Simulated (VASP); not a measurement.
# KBr (P6/mmm) in VASP: relaxation of cell and atoms with PBE

Aim: the relaxation of cell and atoms of KBr with PBE.

Program: VASP 6.6.1. These are calculated values, not measurements. Logs are shortened: lines on timing, memory, paths and dates and some standing lists are left out, and cuts for length are marked.

**1. The cell of the first run**

It takes space group P6/mmm (No. 191, hexagonal). Conventional cell: a = 4.053 Å, b = 4.053 Å, c = 5.838 Å, α = 90.00°, β = 90.00°, γ = 120.00°. Within 3.8 Å of K (site symmetry 6/mmm) lie 2 Br at 2.92 Å. Br (site symmetry 6/mmm) has 2 K at 2.92 Å within 3.8 Å.

The cell was generated, and may not be a known phase.

**2. Relaxation of cell and atoms, PBE**

INCAR

```
PREC = Accurate
ENCUT = 500
EDIFF = 1E-7
ISMEAR = 0
SIGMA = 0.15
LREAL = False
LASPH = True
NELM = 120
ALGO = Normal
ISIF = 3
LWAVE = False
LCHARG = False
GGA = PE
IBRION = 2
NSW = 36
EDIFFG = -0.08
GGA_COMPAT = False
NELMIN = 4
```

KPOINTS

```
regular mesh
0
Gamma
  4 4 3
```

POSCAR

```
KBr
1.0
    4.0529828800      0.0000000000      0.0000000000
   -2.0264914400      3.5099861300      0.0000000000
    0.0000000000      0.0000000000      5.8377879000
K Br
1 1
Direct
    0.0000000000      0.0000000000      0.5000000000
    0.0000000000      0.0000000000      0.0000000000
```

Potentials or basis: VASP PAW PBE potentials, release 64 (K_sv, Br).

On the command line:

```
cat potpaw_PBE.64/K_sv/POTCAR potpaw_PBE.64/Br/POTCAR > POTCAR
mpirun -np 1 vasp_std > vasp.out
```

OUTCAR:

```text
PREC = Accurate
   ENCUT = 500
   EDIFF = 1E-7
   ISMEAR = 0
   LREAL = False
   LASPH = True
   NELM = 120
   ISIF = 3
   GGA = PE
   IBRION = 2
   NSW = 36
   EDIFFG = -0.08
   NELMIN = 4

 ion  position               nearest neighbor table
   1  0.000  0.000  0.500-   2 2.92   2 2.92
   2  0.000  0.000  0.000-   1 2.92   1 2.92

  LATTYP: Found a hexagonal cell.
 ALAT       =     4.0529828800
 C/A-ratio  =     1.4403682603

  Lattice vectors:

 A1 = (   4.0529828800,   0.0000000000,   0.0000000000)
 A2 = (  -2.0264914400,   3.5099861300,   0.0000000000)
 A3 = (   0.0000000000,   0.0000000000,   5.8377879000)

Analysis of symmetry for initial positions (statically):
=====================================================================
 Subroutine PRICEL returns:
 Original cell was already a primitive cell.

 Routine SETGRP: Setting up the symmetry group for a
 hexagonal supercell.

 Subroutine GETGRP returns: Found 24 space group operations
 (whereof 24 operations were pure point group operations)
 out of a pool of 24 trial point group operations.

The static configuration has the point symmetry D_6h.

Analysis of symmetry for dynamics (positions and initial velocities):
=====================================================================
 Subroutine PRICEL returns:
 Original cell was already a primitive cell.

 Routine SETGRP: Setting up the symmetry group for a
 hexagonal supercell.

 Subroutine GETGRP returns: Found 24 space group operations
 (whereof 24 operations were pure point group operations)
 out of a pool of 24 trial point group operations.

The dynamic configuration has the point symmetry D_6h.

 Subroutine INISYM returns: Found 24 space group operations
 (whereof 24 operations are pure point group operations),
 and found     1 'primitive' translations

----------------------------------------------------------------------------------------

                                     Primitive cell

  volume of cell :      83.0479

  direct lattice vectors                    reciprocal lattice vectors
     4.052982880  0.000000000  0.000000000     0.246731859  0.142450705  0.000000000
    -2.026491440  3.509986130  0.000000000     0.000000000  0.284901411  0.000000000
     0.000000000  0.000000000  5.837787900     0.000000000  0.000000000  0.171297762

  length of vectors
     4.052982880  4.052982876  5.837787900     0.284901410  0.284901411  0.171297762

  position of ions in fractional coordinates (direct lattice)
     0.000000000  0.000000000  0.500000000
     0.000000000  0.000000000  0.000000000

  ion indices of the primitive-cell ions
   primitive index   ion index
                 1           1
                 2           2

----------------------------------------------------------------------------------------

 KPOINTS: regular mesh

Automatic generation of k-mesh.
 Grid dimensions read from file:
 generate k-points for:    4    4    3

 Generating k-lattice:

  Cartesian coordinates                     Fractional coordinates (reciprocal lattice)
     0.061682965  0.035612676  0.000000000     0.250000000 -0.000000000  0.000000000
     0.000000000  0.071225353  0.000000000     0.000000000  0.250000000  0.000000000
     0.000000000  0.000000000  0.057099254     0.000000000  0.000000000  0.333333333

  Length of vectors
     0.071225353  0.071225353  0.057099254

  Shift w.r.t. Gamma in fractional coordinates (k-lattice)
     0.000000000  0.000000000  0.000000000

 Subroutine IBZKPT returns following result:
 ===========================================

 Found      8 irreducible k-points:

 Following reciprocal coordinates:
            Coordinates               Weight
  0.000000  0.000000  0.000000      1.000000
  0.250000  0.000000  0.000000      6.000000
  0.500000  0.000000  0.000000      3.000000
  0.250000  0.250000  0.000000      6.000000
  0.000000  0.000000  0.333333      2.000000
  0.250000  0.000000  0.333333     12.000000
  0.500000  0.000000  0.333333      6.000000
  0.250000  0.250000  0.333333     12.000000
   k-points           NKPTS =      8   k-points in BZ     NKDIM =      8   number of bands    NBANDS=     12
   number of dos      NEDOS =    301   number of ions     NIONS =      2
   total plane-waves  NPLWV =  43200
   dimension x,y,z NGX =    30 NGY =   30 NGZ =   48
   dimension x,y,z NGXF=    60 NGYF=   60 NGZF=   96
   ions per type =               1   1
   NGX,Y,Z   is equivalent  to a cutoff of  12.31, 12.31, 13.67 a.u.
   NGXF,Y,Z  is equivalent  to a cutoff of  24.61, 24.61, 27.34 a.u.
 SYSTEM =  unknown system
   PREC   = accura    normal or accurate (medium, high low for compatibility)
   ISTART =      0    job   : 0-new  1-cont  2-samecut
   ICHARG =      2    charge: 1-file 2-atom 10-const
   ISPIN  =      1    spin polarized calculation?
   LNONCOLLINEAR =      F non collinear calculations
   LSORBIT =      F    spin-orbit coupling
   LASPH  =      T    aspherical Exc in radial PAW
   ENCUT  =  500.0 eV  36.75 Ry    6.06 a.u.   7.39  7.39 10.64*2*pi/ulx,y,z
   NELM   =    120;   NELMIN=  4; NELMDL= -5     # of ELM steps
   EDIFF  = 0.1E-06   stopping-criterion for ELM
   LREAL  =      F    real-space projection
   EDIFFG = -.8E-01   stopping-criterion for IOM
   NSW    =     36    number of steps for IOM
   IBRION =      2    ionic relax: 0-MD 1-quasi-New 2-CG
   NFREE  =      1    steps in history (QN), initial steepest desc. (CG)
   ISIF   =      3    stress and relaxation
   ISYM   =      2    0-nonsym 1-usesym 2-fastsym
   POTIM  = 0.5000    time-step for ionic-motion
   TEBEG  =    0.0;   TEEND  =   0.0 temperature during run
   PSTRESS=    0.0 pullay stress
   NELECT =      16.0000    total number of electrons
   NUPDOWN=      -1.0000    fix difference up-down
   EMIN   =  10.00;   EMAX   =-10.00  energy-range for DOS
   EFERMI =   0.00;   METHOD = LEGACY
   ISMEAR =     0;   SIGMA  =   0.15  broadening in eV -4-tet -1-fermi 0-gaus
   EFERMI_NEDOS =   21; number of points for ismear=-14 and -15
   IALGO  =     38    algorithm
   IMIX   =      4    mixing-type and parameters
     AMIX     =   0.40;   BMIX     =  1.00
     AMIX_MAG =   1.60;   BMIX_MAG =  1.00
  volume/ion in A,a.u.               =      41.52       280.22
  Fermi-wavevector in a.u.,A,eV,Ry     =   0.945523  1.786779 12.163790  0.894013
  Thomas-Fermi vector in A             =   2.073432
   LORBIT       =      0    0 simple, 1 ext, 2 COOP (PROOUT), +10 PAW based schemes
   GGA     = PE    functional components
   LHFCALC =     F    Hartree Fock is set to
   AEXX    =    0.0000 exact exchange contribution
   IVDW    =     0    specifies the selected vdW correction
   LEPSILON=     F    determine dielectric tensor
   LRPA    =     F    only Hartree local field effects (RPA)
 conjugate gradient relaxation of ions
 non-spin polarized calculation
 Gauss-broadening in eV      SIGMA  =   0.15
  energy-cutoff  :      500.00
  volume of cell :       83.05
 maximum number of plane-waves:      2121
 NGX is ok and might be reduce to    30

--------------------------------------- Ionic step        1  -------------------------------------------

 number of electron      15.9999999 magnetization

 Free energy of the ion-electron system (eV)
  ---------------------------------------------------
  ext. energy  EPLUGINS =         0.00000000
  ---------------------------------------------------
  free energy    TOTEN  =        -4.67704469 eV

  energy without entropy =       -4.67704442  energy(sigma->0) =       -4.67704455

 E-fermi :   0.0128     XC(G=0):  -6.7752

 val. band max:       -0.4688804782   @ k =   0.0000   0.0000   0.0000
 cond. band min:       0.4748312915   @ k =   0.0000   0.0000   0.0000
 fundamental gap:      0.9437117698
 Fermi energy:         0.0127887396

 k-point     1 :       0.0000    0.0000    0.0000
  band No.  band energies     occupation
      1     -31.2738      2.00000
      2     -14.7843      2.00000
      3     -14.7843      2.00000
      4     -14.6364      2.00000
      5     -13.5179      2.00000
      6      -1.9843      2.00000
      7      -0.4689      1.99999
      8      -0.4689      1.99999
      9       0.4748      0.00001
     10       5.5570      0.00000
     11       5.5570      0.00000
     12       6.2669      0.00000
[... 204 lines left out ...]
  FREE ENERGIE OF THE ION-ELECTRON SYSTEM (eV)
  ---------------------------------------------------
  free  energy   TOTEN  =        -5.0116202670 eV

  energy  without entropy=       -5.0116202670  energy(sigma->0) =       -5.01162027

[... ionic steps 4 to 11 ...]

--------------------------------------- Ionic step       12  -------------------------------------------

 number of electron      16.0000001 magnetization

------------------------ aborting loop because EDIFF is reached ----------------------------------------

  FORCE on cell =-STRESS in cart. coord.  units (eV):
  Direction    XX          YY          ZZ          XY          YZ          ZX
  --------------------------------------------------------------------------------------
  -------------------------------------------------------------------------------------
  Total        0.0185889      0.0185889     -0.3248139      0.0000000     -0.0000000      0.0000000
  in kB        0.1484747      0.1484747     -2.5943788      0.0000000     -0.0000000      0.0000000
  external PRESSURE =      -0.7658098 kB  Pullay stress =       0.0000000 kB
[... 57 lines left out ...]
  energy  without entropy=       -5.2746093804  energy(sigma->0) =       -5.27460938

--------------------------------------- Ionic step       14  -------------------------------------------

 number of electron      15.9999999 magnetization

 Free energy of the ion-electron system (eV)
  ---------------------------------------------------
  ext. energy  EPLUGINS =         0.00000000
  ---------------------------------------------------
  free energy    TOTEN  =        -5.27536221 eV

  energy without entropy =       -5.27536221  energy(sigma->0) =       -5.27536221

 E-fermi :  -3.2728     XC(G=0):  -3.9029

 val. band max:       -3.9313212191   @ k =   0.0000   0.0000   0.0000
 cond. band min:      -0.6292466315   @ k =   0.0000   0.0000   0.0000
 fundamental gap:      3.3020745876
 Fermi energy:        -3.2727828436

 k-point     1 :       0.0000    0.0000    0.0000
  band No.  band energies     occupation
      1     -33.1481      2.00000
      2     -16.7024      2.00000
      3     -16.7024      2.00000
      4     -16.5467      2.00000
      5     -15.9124      2.00000
      6      -4.1743      2.00000
      7      -3.9313      2.00000
      8      -3.9313      2.00000
      9      -0.6292      0.00000
     10       2.8254      0.00000
     11       2.8254      0.00000
     12       3.4886      0.00000
[... 132 lines left out ...]
  FREE ENERGIE OF THE ION-ELECTRON SYSTEM (eV)
  ---------------------------------------------------
  free  energy   TOTEN  =        -5.2753622092 eV

  energy  without entropy=       -5.2753622091  energy(sigma->0) =       -5.27536221

 reached required accuracy - stopping structural energy minimisation
```

Run time: 3.3 min. Hardware: 1 thread of Intel Xeon 6975P-C (Granite Rapids), shared host; peak memory 0.19 GiB.

What came out:

```
Free energy                           : -5.2754 eV
Relaxed volume                        : 100.79 Å³/atom
Relaxed cell                          : a = 6.220 Å, b = 6.220 Å, c = 6.016 Å, α = 90.00°, β = 90.00°, γ = 120.00°
Space group after relaxing (to 0.1 Å) : P6/mmm (No. 191)
Energy gained by relaxing             : 299.2 meV/atom
Ionic steps                           : 14
Pressure after relaxing               : 0.0 GPa
Band gap on the k mesh                : 3.30 eV
```

The path:
| step | energy change (eV) | largest force (eV/Å) | pressure (GPa) | volume (Å³) |
| --- | --- | --- | --- | --- |
| 1 | 0.0000 | 0.0000 | 2.20 | 83.05 |
| 2 | -0.1456 | 0.0000 | 2.00 | 90.02 |
| 3 | -0.3346 | 0.0000 | 2.04 | 109.23 |
| 4 | -0.2489 | 0.0000 | 2.69 | 151.37 |
| 5 | -0.3520 | 0.0000 | 2.30 | 128.53 |
| 6 | -0.4225 | 0.0000 | 1.75 | 136.22 |
| 7 | -0.5532 | 0.0000 | 0.61 | 161.05 |
| 8 | -0.5568 | 0.0000 | -0.48 | 219.15 |
| 9 | -0.5918 | 0.0000 | -0.05 | 188.98 |
| 10 | -0.5918 | 0.0000 | -0.07 | 190.34 |
| 11 | -0.5938 | 0.0000 | -0.07 | 192.88 |
| 12 | -0.5973 | 0.0000 | -0.08 | 200.59 |
| 13 | -0.5976 | 0.0000 | -0.08 | 203.46 |
| 14 | -0.5983 | 0.0000 | -0.03 | 201.57 |

Final structure:
```xyz
2
Lattice="6.2201 0.0000 0.0000 -3.1100 5.3867 0.0000 0.0000 0.0000 6.0160" Properties=species:S:1:pos:R:3 pbc="T T T"
K     0.0000    0.0000    3.0080
Br   -3.1100    5.3867    0.0000
```

Caveat: the k points lie up to 0.35 Å⁻¹ apart in the final cell; the volume moved by over 15 % at a fixed basis, so the end points are rough.
